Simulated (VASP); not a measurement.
**Mn: single point with r2SCAN**

Mn:

```
CELL_PARAMETERS angstrom
-1.36163 1.36163 1.36163
1.36163 -1.36163 1.36163
1.36163 1.36163 -1.36163
ATOMIC_POSITIONS crystal
Mn 0.00000 0.00000 0.00000
```

This isn't the form of Mn at room conditions, which is a 58-atom cubic cell.

```yaml
Program: VASP 6.6.1
Task: single point
Functional: r2SCAN
Potentials_or_basis: VASP PAW PBE potentials, release 64 (Mn_pv)
Cutoff: 520 eV
k_mesh: 18 × 18 × 18
Occupations: fermi-dirac, width 0.1 eV
Spin: no spin polarisation
```

* Pressure: 13.9 GPa
* Band gap on the k mesh: zero (an odd number of electrons rules out a gap without spin polarisation)

Levels at points of the mesh, in eV from the Fermi level:
| k point | band 3 | band 4 | band 5 | band 6 | band 7 | band 8 | band 9 | band 10 |
| --- | --- | --- | --- | --- | --- | --- | --- | --- |
| (0.00, 0.00, 0.00) | -49.82 | -9.54 | -1.91 | -1.91 | -1.91 | 0.52 | 0.52 | 25.02 |
| (0.50, 0.00, 0.00) | -49.82 | -5.65 | -3.57 | 0.44 | 0.55 | 0.87 | 2.05 | 10.32 |
| (0.50, 0.50, 0.50) | -50.48 | -5.42 | -5.42 | 1.64 | 1.64 | 1.64 | 11.51 | 11.51 |

It took 110 s on 1 thread of Intel Xeon 8259CL (shared host), peak memory 0.14 GiB.

Caveat: the cell stands under pressure; the PAW data sets were made with another functional, which shifts forces and pressure a little; the run has no spin polarisation. Spin polarisation is off, so any magnetic state and its effect on volume and gap are missing.
